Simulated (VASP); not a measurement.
Input of a VASP 6.6.1 run:

Contents of INCAR:

```
  ALGO = Normal
  EDIFF = 1E-6
  ENCUT = 500
  GGA = PE
  GGA_COMPAT = F
  ISIF = 2
  ISMEAR = 1
  LASPH = T
  LCHARG = F
  LREAL = F
  LWAVE = F
  NBANDS = 18
  NELM = 120
  PREC = Accurate
  SIGMA = 0.05
```

Contents of KPOINTS:

```
k-points
0
Gamma
  5 5 5
```

File POSCAR:

```
Al3Pd
1.0
    4.7870253372      0.0000000000      0.0000000000
    0.0000000000      4.7870253372      0.0000000000
    0.0000000000      0.0000000000      4.7870253372
Pd Al
1 3
Direct
    0.0000000000      0.0000000000      0.0000000000
    0.5000000000      0.0000000000      0.0000000000
    0.0000000000      0.0000000000      0.5000000000
    0.0000000000      0.5000000000      0.0000000000
```

Potentials or basis: VASP PAW PBE potentials, release 64 (Pd, Al).

Command:

```sh
$ cat potpaw_PBE.64/Pd/POTCAR potpaw_PBE.64/Al/POTCAR > POTCAR
$ mpirun -np 1 vasp_std > vasp.out
```

Task: What does it give for the pressure?

Result: -1.1 GPa.

Task: Predict the band gap on the k mesh.

Result: Zero (an odd number of electrons rules out a gap without spin polarisation).

The PBE single point behind this (4 atoms in its input) took 16 s (wall time) on one MPI rank of Intel Xeon 8481C. The host was shared with other jobs, which can slow a run.
